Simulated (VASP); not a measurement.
# Y (Fd-3m) in VASP: notebook

Runs on Y. Level: PBE. Tasks: single point, relaxation of cell and atoms.

Program: VASP 6.6.1. These are calculated values, not measurements. Logs are shortened: lines on timing, memory, paths and dates and some standing lists are left out, and cuts for length are marked.

### Step 1. The cell of the first run

Symmetry: Fd-3m, No. 227, cubic system. Conventional cell: a = 7.038 Å, b = 7.038 Å, c = 7.038 Å, α = 90.00°, β = 90.00°, γ = 90.00°. Within 4.0 Å of Y (site symmetry -43m) lie 4 Y at 3.05 Å.

### Step 2. Single point, PBE

INCAR reads:

```
SYSTEM = Y
  PREC = Accurate
  ENCUT = 520
  EDIFF = 1E-7
  ISMEAR = -1
  SIGMA = 0.05
  LREAL = .FALSE.
  LASPH = .TRUE.
  NELM = 100
  ALGO = Normal
  ISIF = 2
  LWAVE = .FALSE.
  LCHARG = .TRUE.
  GGA = PE
  LELF = .TRUE.
  LVHAR = .TRUE.
  NBANDS = 18
```

KPOINTS reads:

```
regular mesh
0
G
  9 9 9
  0 0 0
```

POSCAR reads:

```
Y
1.0
    0.0000000000      3.5189688100      3.5189688100
    3.5189688100      0.0000000000      3.5189688100
    3.5189688100      3.5189688100      0.0000000000
Y
2
Direct
    0.0000000000      0.0000000000      0.0000000000
    0.2500000000      0.2500000000      0.2500000000
```

Potentials or basis: VASP PAW PBE potentials, release 64 (Y_sv).

Launch:

```
$ cat potpaw_PBE.64/Y_sv/POTCAR > POTCAR
$ mpirun -np 1 vasp_std > vasp.out
```

OUTCAR:

```text
SYSTEM = Y
   PREC = Accurate
   ENCUT = 520
   EDIFF = 1E-7
   ISMEAR = -1
   LREAL = .FALSE.
   LASPH = .TRUE.
   NELM = 100
   ISIF = 2
   GGA = PE

 ion  position               nearest neighbor table
   1  0.000  0.000  0.000-   2 3.05   2 3.05   2 3.05   2 3.05
   2  0.250  0.250  0.250-   1 3.05   1 3.05   1 3.05   1 3.05

  LATTYP: Found a face centered cubic cell.
 ALAT       =     7.0379376200

  Lattice vectors:

 A1 = (   0.0000000000,   3.5189688100,   3.5189688100)
 A2 = (   3.5189688100,   0.0000000000,   3.5189688100)
 A3 = (   3.5189688100,   3.5189688100,   0.0000000000)

Analysis of symmetry for initial positions (statically):
=====================================================================
 Subroutine PRICEL returns:
 Original cell was already a primitive cell.

 Routine SETGRP: Setting up the symmetry group for a
 face centered cubic supercell.

 Subroutine GETGRP returns: Found 48 space group operations
 (whereof 24 operations were pure point group operations)
 out of a pool of 48 trial point group operations.

The static configuration has the point symmetry T_d .
 The point group associated with its full space group is O_h .

Analysis of symmetry for dynamics (positions and initial velocities):
=====================================================================
 Subroutine PRICEL returns:
 Original cell was already a primitive cell.

 Routine SETGRP: Setting up the symmetry group for a
 face centered cubic supercell.

 Subroutine GETGRP returns: Found 48 space group operations
 (whereof 24 operations were pure point group operations)
 out of a pool of 48 trial point group operations.

The dynamic configuration has the point symmetry T_d .
 The point group associated with its full space group is O_h .

 Subroutine INISYM returns: Found 48 space group operations
 (whereof 24 operations are pure point group operations),
 and found     1 'primitive' translations

----------------------------------------------------------------------------------------

                                     Primitive cell

  volume of cell :      87.1518

  direct lattice vectors                    reciprocal lattice vectors
     0.000000000  3.518968810  3.518968810    -0.142087079  0.142087079  0.142087079
     3.518968810  0.000000000  3.518968810     0.142087079 -0.142087079  0.142087079
     3.518968810  3.518968810  0.000000000     0.142087079  0.142087079 -0.142087079

  length of vectors
     4.976573417  4.976573417  4.976573417     0.246102040  0.246102040  0.246102040

  position of ions in fractional coordinates (direct lattice)
     0.000000000  0.000000000  0.000000000
     0.250000000  0.250000000  0.250000000

  ion indices of the primitive-cell ions
   primitive index   ion index
                 1           1
                 2           2

----------------------------------------------------------------------------------------

 KPOINTS: regular mesh

Automatic generation of k-mesh.
 Grid dimensions read from file:
 generate k-points for:    9    9    9

 Generating k-lattice:

  Cartesian coordinates                     Fractional coordinates (reciprocal lattice)
    -0.015787453  0.015787453  0.015787453     0.111111111  0.000000000  0.000000000
     0.015787453 -0.015787453  0.015787453     0.000000000  0.111111111  0.000000000
     0.015787453  0.015787453 -0.015787453     0.000000000  0.000000000  0.111111111

  Length of vectors
     0.027344671  0.027344671  0.027344671

  Shift w.r.t. Gamma in fractional coordinates (k-lattice)
     0.000000000  0.000000000  0.000000000

 Subroutine IBZKPT returns following result:
 ===========================================

 Found     35 irreducible k-points:

 Following reciprocal coordinates:
            Coordinates               Weight
  0.000000  0.000000  0.000000      1.000000
  0.111111  0.000000  0.000000      8.000000
  0.222222  0.000000  0.000000      8.000000
  0.333333  0.000000  0.000000      8.000000
  0.444444  0.000000  0.000000      8.000000
  0.111111  0.111111  0.000000      6.000000
[... 16 lines left out ...]
 -0.333333  0.333333  0.000000     12.000000
  0.444444  0.444444  0.000000      6.000000
 [... further k-points ...]
   k-points           NKPTS =     35   k-points in BZ     NKDIM =     35   number of bands    NBANDS=     18
   number of dos      NEDOS =    301   number of ions     NIONS =      2
   total plane-waves  NPLWV =  64000
   dimension x,y,z NGX =    40 NGY =   40 NGZ =   40
   dimension x,y,z NGXF=    80 NGYF=   80 NGZF=   80
   ions per type =               2
   NGX,Y,Z   is equivalent  to a cutoff of  13.36, 13.36, 13.36 a.u.
   NGXF,Y,Z  is equivalent  to a cutoff of  26.72, 26.72, 26.72 a.u.
 SYSTEM =  Y
   PREC   = accura    normal or accurate (medium, high low for compatibility)
   ISTART =      0    job   : 0-new  1-cont  2-samecut
   ICHARG =      2    charge: 1-file 2-atom 10-const
   ISPIN  =      1    spin polarized calculation?
   LNONCOLLINEAR =      F non collinear calculations
   LSORBIT =      F    spin-orbit coupling
   LASPH  =      T    aspherical Exc in radial PAW
   ENCUT  =  520.0 eV  38.22 Ry    6.18 a.u.   9.25  9.25  9.25*2*pi/ulx,y,z
   NELM   =    100;   NELMIN=  2; NELMDL= -5     # of ELM steps
   EDIFF  = 0.1E-06   stopping-criterion for ELM
   LREAL  =      F    real-space projection
   EDIFFG = 0.1E-05   stopping-criterion for IOM
   NSW    =      0    number of steps for IOM
   IBRION =     -1    ionic relax: 0-MD 1-quasi-New 2-CG
   NFREE  =      0    steps in history (QN), initial steepest desc. (CG)
   ISIF   =      2    stress and relaxation
   ISYM   =      2    0-nonsym 1-usesym 2-fastsym
   POTIM  = 0.5000    time-step for ionic-motion
   TEBEG  =    0.0;   TEEND  =   0.0 temperature during run
   PSTRESS=    0.0 pullay stress
   NELECT =      22.0000    total number of electrons
   NUPDOWN=      -1.0000    fix difference up-down
   EMIN   =  10.00;   EMAX   =-10.00  energy-range for DOS
   EFERMI =   0.00;   METHOD = LEGACY
   ISMEAR =    -1;   SIGMA  =   0.05  broadening in eV -4-tet -1-fermi 0-gaus
   EFERMI_NEDOS =   21; number of points for ismear=-14 and -15
   IALGO  =     38    algorithm
   IMIX   =      4    mixing-type and parameters
     AMIX     =   0.40;   BMIX     =  1.00
     AMIX_MAG =   1.60;   BMIX_MAG =  1.00
  volume/ion in A,a.u.               =      43.58       294.06
  Fermi-wavevector in a.u.,A,eV,Ry     =   1.034642  1.955191 14.564834  1.070485
  Thomas-Fermi vector in A             =   2.168948
   LORBIT       =      0    0 simple, 1 ext, 2 COOP (PROOUT), +10 PAW based schemes
   GGA     = PE    functional components
   LHFCALC =     F    Hartree Fock is set to
   AEXX    =    0.0000 exact exchange contribution
   IVDW    =     0    specifies the selected vdW correction
   LEPSILON=     F    determine dielectric tensor
   LRPA    =     F    only Hartree local field effects (RPA)
 non-spin polarized calculation
  energy-cutoff  :      520.00
  volume of cell :       87.15
 maximum number of plane-waves:      2397
 NGX is ok and might be reduce to    40
   NGX = 19   NGY = 19   NGZ = 19

 number of electron      22.0000002 magnetization

 Free energy of the ion-electron system (eV)
  ---------------------------------------------------
  ext. energy  EPLUGINS =         0.00000000
  ---------------------------------------------------
  free energy    TOTEN  =        -8.92693873 eV

  energy without entropy =       -8.89656390  energy(sigma->0) =       -8.91175132

 E-fermi :   1.3645     XC(G=0):  -8.1880

 val. band max:        1.3500185330   @ k =  -0.3333   0.4444   0.1111
 cond. band min:       1.3894654330   @ k =  -0.3333   0.3333   0.0000
 fundamental gap:      0.0394469001
 Fermi energy:         1.3644535908

 k-point     1 :       0.0000    0.0000    0.0000
  band No.  band energies     occupation
      1     -41.9514      2.00000
      2     -41.6741      2.00000
      3     -22.1438      2.00000
      4     -22.1438      2.00000
      5     -22.1438      2.00000
      6     -21.5452      2.00000
[... 10 lines left out ...]
     17       3.3609      0.00000
     18       6.3409      0.00000

 k-point     2 :       0.1111    0.0000    0.0000
  band No.  band energies     occupation
      1     -41.9453      2.00000
      2     -41.6805      2.00000
      3     -22.1526      2.00000
      4     -22.1526      2.00000
      5     -22.1432      2.00000
      6     -21.5471      2.00000
[... 10 lines left out ...]
     17       3.3430      0.00000
     18       6.3018      0.00000

 k-point     3 :       0.2222    0.0000    0.0000
  band No.  band energies     occupation
      1     -41.9283      2.00000
      2     -41.6980      2.00000
      3     -22.1737      2.00000
      4     -22.1737      2.00000
      5     -22.1419      2.00000
      6     -21.5515      2.00000
[... 10 lines left out ...]
     17       3.4044      0.00000
     18       6.1677      0.00000

 k-point     4 :       0.3333    0.0000    0.0000
  band No.  band energies     occupation
      1     -41.9051      2.00000
      2     -41.7217      2.00000
      3     -22.1961      2.00000
      4     -22.1961      2.00000
      5     -22.1412      2.00000
      6     -21.5557      2.00000
[... 10 lines left out ...]
     17       3.7296      0.00000
     18       5.9029      0.00000

 k-point     5 :       0.4444    0.0000    0.0000
  band No.  band energies     occupation
      1     -41.8859      2.00000
      2     -41.7412      2.00000
      3     -22.2099      2.00000
      4     -22.2099      2.00000
      5     -22.1411      2.00000
      6     -21.5580      2.00000
[... 10 lines left out ...]
     17       4.1368      0.00000
     18       5.5864      0.00000

 k-point     6 :       0.1111    0.1111    0.0000
  band No.  band energies     occupation
      1     -41.9432      2.00000
      2     -41.6826      2.00000
      3     -22.1629      2.00000
      4     -22.1629      2.00000
      5     -22.1265      2.00000
      6     -21.5647      2.00000
[... 10 lines left out ...]
     17       3.3621      0.00000
     18       6.1099      0.00000

 k-point     7 :       0.2222    0.1111    0.0000
  band No.  band energies     occupation
      1     -41.9296      2.00000
      2     -41.6967      2.00000
      3     -22.1847      2.00000
      4     -22.1847      2.00000
      5     -22.1120      2.00000
      6     -21.5816      2.00000
[... 10 lines left out ...]
     17       3.4278      0.00000
     18       5.8591      0.00000

 k-point     8 :       0.3333    0.1111    0.0000
  band No.  band energies     occupation
      1     -41.9077      2.00000
      2     -41.7190      2.00000
      3     -22.2118      2.00000
      4     -22.2067      2.00000
      5     -22.1008      2.00000
      6     -21.5947      2.00000
[... 10 lines left out ...]
     17       3.7390      0.00000
     18       5.5615      0.00000
[... 229 lines left out ...]
     17       3.7947      0.00000
     18       5.0178      0.00000

 k-point    20 :       0.3333    0.3333    0.0000
  band No.  band energies     occupation
      1     -41.8829      2.00000
      2     -41.7443      2.00000
      3     -22.2507      2.00000
      4     -22.2507      2.00000
      5     -22.0001      2.00000
      6     -21.7034      2.00000
[... 10 lines left out ...]
     17       3.8123      0.00000
     18       4.6686      0.00000

 k-point    21 :       0.4444    0.3333    0.0000
  band No.  band energies     occupation
      1     -41.8599      2.00000
      2     -41.7676      2.00000
      3     -22.2711      2.00000
      4     -22.2633      2.00000
      5     -21.9575      2.00000
      6     -21.7467      2.00000
[... 10 lines left out ...]
     17       3.9500      0.00000
     18       4.5701      0.00000

 k-point    22 :      -0.4444    0.3333    0.0000
  band No.  band energies     occupation
      1     -41.8404      2.00000
      2     -41.7873      2.00000
      3     -22.2894      2.00000
      4     -22.2615      2.00000
      5     -21.9339      2.00000
      6     -21.7678      2.00000
[... 10 lines left out ...]
     17       3.8319      0.00000
     18       5.4255      0.00000

 k-point    23 :      -0.3333    0.3333    0.0000
  band No.  band energies     occupation
      1     -41.8485      2.00000
      2     -41.7792      2.00000
      3     -22.2937      2.00000
      4     -22.2461      2.00000
      5     -21.9684      2.00000
      6     -21.7301      2.00000
[... 10 lines left out ...]
     17       3.8531      0.00000
     18       4.7855      0.00000

 k-point    24 :       0.4444    0.4444    0.0000
  band No.  band energies     occupation
      1     -41.8379      2.00000
      2     -41.7898      2.00000
      3     -22.2769      2.00000
      4     -22.2769      2.00000
      5     -21.9052      2.00000
      6     -21.8024      2.00000
[... 10 lines left out ...]
     17       4.3777      0.00000
     18       4.3777      0.00000

 [... further k-points ...]
[... 5 lines left out ...]
  --------------------------------------------------------------------------------------
  -------------------------------------------------------------------------------------
  Total        0.0269899      0.0269899      0.0269899      0.0000000     -0.0000000      0.0000000
  in kB        0.4961766      0.4961766      0.4961766      0.0000000     -0.0000000      0.0000000
  external PRESSURE =       0.4961766 kB  Pullay stress =       0.0000000 kB

 VOLUME and BASIS-vectors are now :
 -----------------------------------------------------------------------------
  energy-cutoff  :      520.00
  volume of cell :       87.15
      direct lattice vectors                 reciprocal lattice vectors
     0.000000000  3.518968810  3.518968810    -0.142087079  0.142087079  0.142087079
     3.518968810  0.000000000  3.518968810     0.142087079 -0.142087079  0.142087079
     3.518968810  3.518968810  0.000000000     0.142087079  0.142087079 -0.142087079

 POSITION                                       TOTAL-FORCE (eV/Angst)
 -----------------------------------------------------------------------------------
      0.00000      0.00000      0.00000         0.000000      0.000000      0.000000
      1.75948      1.75948      1.75948        -0.000000     -0.000000     -0.000000
 -----------------------------------------------------------------------------------
    total drift:                               -0.000000      0.000000      0.000000

  FREE ENERGIE OF THE ION-ELECTRON SYSTEM (eV)
  ---------------------------------------------------
  free  energy   TOTEN  =        -8.9269387341 eV

  energy  without entropy=       -8.8965639027  energy(sigma->0) =       -8.91175132
```

Run time: 34 s. Hardware: 1 thread of Intel Xeon 6975P-C (Granite Rapids), shared host; peak memory 0.27 GiB.

What came out:

* Free energy: -8.9269 eV
* Pressure: 0.0 GPa
* Band gap on the k mesh: zero (band 11 reaches 1.75 eV, above the bottom of band 12 at 1.17 eV)

(Continued in part 2 of 2.)
